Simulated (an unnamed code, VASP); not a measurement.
One calculation of Li2TaO3, two programs

File INCAR:

```
SYSTEM = Li2TaO3
ALGO     = Normal         ! electronic algorithm
EDIFF    = 1E-7           ! SCF threshold, eV
EDIFFG   = -0.04          ! ionic threshold
ENCUT    = 880            ! plane-wave cutoff, eV
GGA      = PE             ! functional
GGA_COMPAT= .FALSE.      
IBRION   = 2              ! ionic algorithm
ISIF     = 3              ! what is computed and relaxed
ISMEAR   = 0              ! smearing method
LASPH    = .TRUE.         ! aspherical terms in the spheres
LCHARG   = .FALSE.        ! write CHGCAR
LREAL    = .FALSE.        ! projectors in reciprocal space
LWAVE    = .FALSE.        ! write WAVECAR
NELM     = 120            ! most SCF steps
NELMIN   = 4            
NSW      = 90             ! ionic steps
PREC     = Accurate       ! precision mode
SIGMA    = 0.1            ! smearing width, eV
```

File KPOINTS:

```
k-points
0
G
  6 6 2
  0 0 0
```

POSCAR

```
Li2TaO3
1.0
    2.8794593800      0.0000000000      0.0000000000
    0.0000000000      2.8794593800      0.0000000000
    0.0000000000      0.0000000000      8.3110331600
Li Ta O
2 1 3
Direct
    0.0000000000      0.0000000000      0.9999432600
    0.5000000000      0.5000000000      0.5015775000
    0.5000000000      0.5000000000      0.1713354600
    0.0000000000      0.0000000000      0.6746923900
    0.0000000000      0.0000000000      0.3274696500
    0.5000000000      0.5000000000      0.8249817500
```

Input for the unnamed code:

```yaml
crystal:
  lattice:
    - [2.87945938, 0.0, 0.0]
    - [0.0, 2.87945938, 0.0]
    - [0.0, 0.0, 8.31103316]
  atoms:
    - { symbol: Li, position: [0.0, 0.0, 0.99994326] }
    - { symbol: Li, position: [0.5, 0.5, 0.5015775] }
    - { symbol: Ta, position: [0.5, 0.5, 0.17133546] }
    - { symbol: O, position: [0.0, 0.0, 0.67469239] }
    - { symbol: O, position: [0.0, 0.0, 0.32746965] }
    - { symbol: O, position: [0.5, 0.5, 0.82498175] }
basis:
  ecutwfc: 420
kpoints:
  mp_grid: { grid: [6, 6, 2] }
hamiltonian:
  xc: pbe
scf:
  occupations: { method: gaussian, width: 0.1 }
  lower_state_search: "off"
output:
  forces: true
  stress: true
  eigenvalues: true
relax:
  adjacent_minimum: "off"
  f_tol: 0.04
  max_steps: 70
  cell: { stress_tol: 0.4 }
```

Change from the starting cell: species swapped into the MnAl2Cr3 type (P4mm, No. 99).

Alike in both runs: task relaxation of cell and atoms; functional PBE; k mesh 6 × 6 × 2; occupations gaussian, width 0.1 eV; no spin polarisation.

|  | VASP | unnamed code |
| --- | --- | --- |
| version | VASP 6.6.1 | unnamed code |
| potentials or method | VASP PAW PBE potentials, release 64 (Li_sv, Ta_sv_GW, O) | scalar-relativistic, plane waves, PAW |
| plane-wave cutoff (eV) | 880 | 420 |
| valence electrons in the cell | 37 | 37 |

```tsv
	VASP	unnamed code	unnamed code less VASP
gap on the k mesh at the Fermi level, each at its own relaxed structure (eV)	none	none	-
relaxed volume (Å³/atom)	12.17	12.21	+0.038
relaxed length of the cell vector where the two differ most in proportion (Å)	8.875	8.903	+0.0284
```

A gap of «none» marks a metal or a gap that the smearing closes.

The k mesh is coarse, so the values compare programs but aren't converged. Neither program's run includes spin-orbit coupling.

Time and hardware:

- unnamed code: 148 s of wall time on 1 thread of an Intel Xeon at 2.5 GHz (Skylake/Cascade Lake), started by `dft run input.yaml --threads 1 --pin off --max-ram 2560MiB --backend cpu --events-out ev --progress --plain --runs-dir out`.

Each time is that of a single run on a shared host, so it is rough. The unnamed code's time covers its whole relaxation, of 18 steps. The unnamed code was a development build. These times show the scale of the cost.
